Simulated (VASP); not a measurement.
# Li (I4/mmm) in VASP: single point with PBEsol

Aim: the single point of Li with PBEsol.

Program: VASP 6.6.1. These are calculated values, not measurements. Logs are shortened: lines on timing, memory, paths and dates and some standing lists are left out, and cuts for length are marked.

**1. The cell of the first run**

The structure is tetragonal, space group I4/mmm (No. 139). Conventional cell: a = 3.510 Å, b = 3.510 Å, c = 3.256 Å, α = 90.00°, β = 90.00°, γ = 90.00°. Within 3.9 Å of Li (site symmetry 4/mmm) lie 14 Li at 2.97 to 3.51 Å.

**2. Single point, PBEsol**

Contents of INCAR:

```
PREC = Accurate
ENCUT = 750
EDIFF = 1E-6
ISMEAR = 0
SIGMA = 0.1
LREAL = False
LASPH = True
NELM = 120
ALGO = Normal
ISIF = 2
LWAVE = False
LCHARG = True
GGA = PS
LELF = True
LVHAR = True
NBANDS = 8
GGA_COMPAT = False
```

Contents of KPOINTS:

```
Automatic mesh
0
Gamma
  10 10 10
```

Contents of POSCAR:

```
Li
1.0
   -1.7550873431      1.7550873431      1.6278843565
    1.7550873431     -1.7550873431      1.6278843565
    1.7550873431      1.7550873431     -1.6278843565
Li
1
Direct
    0.0000000000      0.0000000000      0.0000000000
```

Potentials or basis: VASP PAW PBE potentials, release 64 (Li_sv).

Run with:

```bash
cat potpaw_PBE.64/Li_sv/POTCAR > POTCAR
mpirun -np 1 vasp_std > vasp.out
```

OUTCAR:

```text
PREC = Accurate
   ENCUT = 750
   EDIFF = 1E-6
   ISMEAR = 0
   LREAL = False
   LASPH = True
   NELM = 120
   ISIF = 2
   GGA = PS

 ion  position               nearest neighbor table
   1  0.000  0.000  0.000-

  LATTYP: Found a body centered tetragonal cell.
 ALAT       =     3.5101746862
 C/A-ratio  =     0.9275232728

  Lattice vectors:

 A1 = (  -1.7550873431,   1.7550873431,   1.6278843565)
 A2 = (   1.7550873431,  -1.7550873431,   1.6278843565)
 A3 = (   1.7550873431,   1.7550873431,  -1.6278843565)

Analysis of symmetry for initial positions (statically):
=====================================================================
 Subroutine PRICEL returns:
 Original cell was already a primitive cell.

 Routine SETGRP: Setting up the symmetry group for a
 body centered tetragonal supercell.

 Subroutine GETGRP returns: Found 16 space group operations
 (whereof 16 operations were pure point group operations)
 out of a pool of 16 trial point group operations.

The static configuration has the point symmetry D_4h.

Analysis of symmetry for dynamics (positions and initial velocities):
=====================================================================
 Subroutine PRICEL returns:
 Original cell was already a primitive cell.

 Routine SETGRP: Setting up the symmetry group for a
 body centered tetragonal supercell.

 Subroutine GETGRP returns: Found 16 space group operations
 (whereof 16 operations were pure point group operations)
 out of a pool of 16 trial point group operations.

The dynamic configuration has the point symmetry D_4h.

 Subroutine INISYM returns: Found 16 space group operations
 (whereof 16 operations are pure point group operations),
 and found     1 'primitive' translations

----------------------------------------------------------------------------------------

                                     Primitive cell

  volume of cell :      20.0577

  direct lattice vectors                    reciprocal lattice vectors
    -1.755087343  1.755087343  1.627884357     0.000000000  0.284886107  0.307147125
     1.755087343 -1.755087343  1.627884357     0.284886107  0.000000000  0.307147125
     1.755087343  1.755087343 -1.627884357     0.284886107  0.284886107  0.000000000

  length of vectors
     2.968277386  2.968277386  2.968277386     0.418926545  0.418926545  0.402889796

  position of ions in fractional coordinates (direct lattice)
     0.000000000  0.000000000  0.000000000

  ion indices of the primitive-cell ions
   primitive index   ion index
                 1           1

----------------------------------------------------------------------------------------

 KPOINTS: Automatic mesh

Automatic generation of k-mesh.
 Grid dimensions read from file:
 generate k-points for:   10   10   10

 Generating k-lattice:

  Cartesian coordinates                     Fractional coordinates (reciprocal lattice)
     0.000000000  0.028488611  0.030714713     0.100000000  0.000000000  0.000000000
     0.028488611  0.000000000  0.030714713     0.000000000  0.100000000  0.000000000
     0.028488611  0.028488611  0.000000000     0.000000000  0.000000000  0.100000000

  Length of vectors
     0.041892655  0.041892655  0.040288980

  Shift w.r.t. Gamma in fractional coordinates (k-lattice)
     0.000000000  0.000000000  0.000000000

 Subroutine IBZKPT returns following result:
 ===========================================

 Found    102 irreducible k-points:

 Following reciprocal coordinates:
            Coordinates               Weight
  0.000000  0.000000  0.000000      1.000000
  0.100000  0.000000 -0.000000      8.000000
  0.200000  0.000000 -0.000000      8.000000
  0.300000  0.000000  0.000000      8.000000
  0.400000  0.000000 -0.000000      8.000000
  0.500000  0.000000 -0.000000      4.000000
[... 16 lines left out ...]
  0.300000  0.300000 -0.000000      8.000000
  0.400000  0.300000 -0.000000     16.000000
 [... further k-points ...]
   k-points           NKPTS =    102   k-points in BZ     NKDIM =    102   number of bands    NBANDS=      8
   number of dos      NEDOS =    301   number of ions     NIONS =      1
   total plane-waves  NPLWV =  21952
   dimension x,y,z NGX =    28 NGY =   28 NGZ =   28
   dimension x,y,z NGXF=    56 NGYF=   56 NGZF=   56
   ions per type =               1
   NGX,Y,Z   is equivalent  to a cutoff of  15.68, 15.68, 15.68 a.u.
   NGXF,Y,Z  is equivalent  to a cutoff of  31.36, 31.36, 31.36 a.u.
 SYSTEM =  unknown system
   PREC   = accura    normal or accurate (medium, high low for compatibility)
   ISTART =      0    job   : 0-new  1-cont  2-samecut
   ICHARG =      2    charge: 1-file 2-atom 10-const
   ISPIN  =      1    spin polarized calculation?
   LNONCOLLINEAR =      F non collinear calculations
   LSORBIT =      F    spin-orbit coupling
   LASPH  =      T    aspherical Exc in radial PAW
   ENCUT  =  750.0 eV  55.12 Ry    7.42 a.u.   6.63  6.63  6.63*2*pi/ulx,y,z
   NELM   =    120;   NELMIN=  2; NELMDL= -5     # of ELM steps
   EDIFF  = 0.1E-05   stopping-criterion for ELM
   LREAL  =      F    real-space projection
   EDIFFG = 0.1E-04   stopping-criterion for IOM
   NSW    =      0    number of steps for IOM
   IBRION =     -1    ionic relax: 0-MD 1-quasi-New 2-CG
   NFREE  =      0    steps in history (QN), initial steepest desc. (CG)
   ISIF   =      2    stress and relaxation
   ISYM   =      2    0-nonsym 1-usesym 2-fastsym
   POTIM  = 0.5000    time-step for ionic-motion
   TEBEG  =    0.0;   TEEND  =   0.0 temperature during run
   PSTRESS=    0.0 pullay stress
   NELECT =       3.0000    total number of electrons
   NUPDOWN=      -1.0000    fix difference up-down
   EMIN   =  10.00;   EMAX   =-10.00  energy-range for DOS
   EFERMI =   0.00;   METHOD = LEGACY
   ISMEAR =     0;   SIGMA  =   0.10  broadening in eV -4-tet -1-fermi 0-gaus
   EFERMI_NEDOS =   21; number of points for ismear=-14 and -15
   IALGO  =     38    algorithm
   IMIX   =      4    mixing-type and parameters
     AMIX     =   0.40;   BMIX     =  1.00
     AMIX_MAG =   1.60;   BMIX_MAG =  1.00
  volume/ion in A,a.u.               =      20.06       135.36
  Fermi-wavevector in a.u.,A,eV,Ry     =   0.869004  1.642179 10.274674  0.755167
  Thomas-Fermi vector in A             =   1.987763
   LORBIT       =      0    0 simple, 1 ext, 2 COOP (PROOUT), +10 PAW based schemes
   GGA     = PS    functional components
   LHFCALC =     F    Hartree Fock is set to
   AEXX    =    0.0000 exact exchange contribution
   IVDW    =     0    specifies the selected vdW correction
   LEPSILON=     F    determine dielectric tensor
   LRPA    =     F    only Hartree local field effects (RPA)
 non-spin polarized calculation
 Gauss-broadening in eV      SIGMA  =   0.10
  energy-cutoff  :      750.00
  volume of cell :       20.06
 maximum number of plane-waves:       948
   NGX = 13   NGY = 13   NGZ = 13

 number of electron       2.9999999 magnetization

 Free energy of the ion-electron system (eV)
  ---------------------------------------------------
  ext. energy  EPLUGINS =         0.00000000
  ---------------------------------------------------
  free energy    TOTEN  =        -1.96261192 eV

  energy without entropy =       -1.95890182  energy(sigma->0) =       -1.96075687

 E-fermi :   0.6188     XC(G=0):  -7.0436

 val. band max:        0.5968718866   @ k =   0.5000   0.4000   0.0000
 cond. band min:       0.6192859939   @ k =   0.5000   0.2000  -0.0000
 fundamental gap:      0.0224141073
 Fermi energy:         0.6187969561

 k-point     1 :       0.0000    0.0000    0.0000
  band No.  band energies     occupation
      1     -45.2324      2.00000
      2      -2.9240      2.00000
      3      15.1357      0.00000
      4      15.1357      0.00000
      5      15.7420      0.00000
      6      18.9536      0.00000
      7      20.3515      0.00000
      8      20.8420      0.00000

 k-point     2 :       0.1000    0.0000   -0.0000
  band No.  band energies     occupation
      1     -45.2304      2.00000
      2      -2.7291      2.00000
      3      14.2326      0.00000
      4      14.3910      0.00000
      5      14.9307      0.00000
      6      18.1523      0.00000
      7      18.2488      0.00000
      8      20.3032      0.00000

 k-point     3 :       0.2000    0.0000   -0.0000
  band No.  band energies     occupation
      1     -45.2248      2.00000
      2      -2.1414      2.00000
      3      11.4214      0.00000
      4      12.8344      0.00000
      5      13.8936      0.00000
      6      16.3548      0.00000
      7      17.4092      0.00000
      8      20.4661      0.00000

 k-point     4 :       0.3000    0.0000    0.0000
  band No.  band energies     occupation
      1     -45.2180      2.00000
      2      -1.1680      2.00000
      3       8.2107      0.00000
      4      11.7197      0.00000
      5      12.9645      0.00000
      6      15.0018      0.00000
      7      17.3688      0.00000
      8      21.3725      0.00000

 k-point     5 :       0.4000    0.0000   -0.0000
  band No.  band energies     occupation
      1     -45.2125      2.00000
      2       0.1140      2.00000
      3       5.5112      0.00000
      4      11.0298      0.00000
      5      12.3419      0.00000
      6      14.1811      0.00000
      7      17.5687      0.00000
      8      22.5949      0.00000
[... 177 lines left out ...]
 k-point    22 :      -0.2000    0.2000    0.0000
  band No.  band energies     occupation
      1     -45.2255      2.00000
      2      -2.2014      2.00000
      3      10.3133      0.00000
      4      13.7691      0.00000
      5      14.7096      0.00000
      6      17.5965      0.00000
      7      17.9964      0.00000
      8      19.5391      0.00000

 k-point    23 :       0.3000    0.3000   -0.0000
  band No.  band energies     occupation
      1     -45.2084      2.00000
      2       2.2680      0.00000
      3       3.8537      0.00000
      4       6.9637      0.00000
      5      11.2402      0.00000
      6      18.3968      0.00000
      7      19.2438      0.00000
      8      23.1066      0.00000

 k-point    24 :       0.4000    0.3000   -0.0000
  band No.  band energies     occupation
      1     -45.2089      2.00000
      2       1.9833      0.00000
      3       3.9449      0.00000
      4       7.1753      0.00000
      5      11.4713      0.00000
      6      18.7186      0.00000
      7      20.3663      0.00000
      8      21.1937      0.00000

 [... further k-points ...]

------------------------ aborting loop because EDIFF is reached ----------------------------------------

  FORCE on cell =-STRESS in cart. coord.  units (eV):
  Direction    XX          YY          ZZ          XY          YZ          ZX
  --------------------------------------------------------------------------------------
  -------------------------------------------------------------------------------------
  Total        0.0044141      0.0044141      0.0019550      0.0000000      0.0000000      0.0000000
  in kB        0.3525916      0.3525916      0.1561633      0.0000000      0.0000000      0.0000000
  external PRESSURE =       0.2871155 kB  Pullay stress =       0.0000000 kB

 VOLUME and BASIS-vectors are now :
 -----------------------------------------------------------------------------
  energy-cutoff  :      750.00
  volume of cell :       20.06
      direct lattice vectors                 reciprocal lattice vectors
    -1.755087343  1.755087343  1.627884357     0.000000000  0.284886107  0.307147125
     1.755087343 -1.755087343  1.627884357     0.284886107  0.000000000  0.307147125
     1.755087343  1.755087343 -1.627884357     0.284886107  0.284886107  0.000000000

 POSITION                                       TOTAL-FORCE (eV/Angst)
 -----------------------------------------------------------------------------------
      0.00000      0.00000      0.00000        -0.000000     -0.000000      0.000000
 -----------------------------------------------------------------------------------
    total drift:                                0.000000     -0.000000      0.000000

  FREE ENERGIE OF THE ION-ELECTRON SYSTEM (eV)
  ---------------------------------------------------
  free  energy   TOTEN  =        -1.9626119181 eV

  energy  without entropy=       -1.9589018214  energy(sigma->0) =       -1.96075687
```

Wall time 22 s (1 thread of AMD EPYC 7R13 (Zen 3), shared host); peak memory 0.12 GiB.

Results:

```
Free energy            : -1.9626 eV
Pressure               : 0.0 GPa
Band gap on the k mesh : zero (an odd number of electrons rules out a gap without spin polarisation)
```

Caveat: the PAW data sets were made with another functional, which shifts forces and pressure a little.

The gap in the log of VASP goes by the Fermi energy; the results here count the filled bands.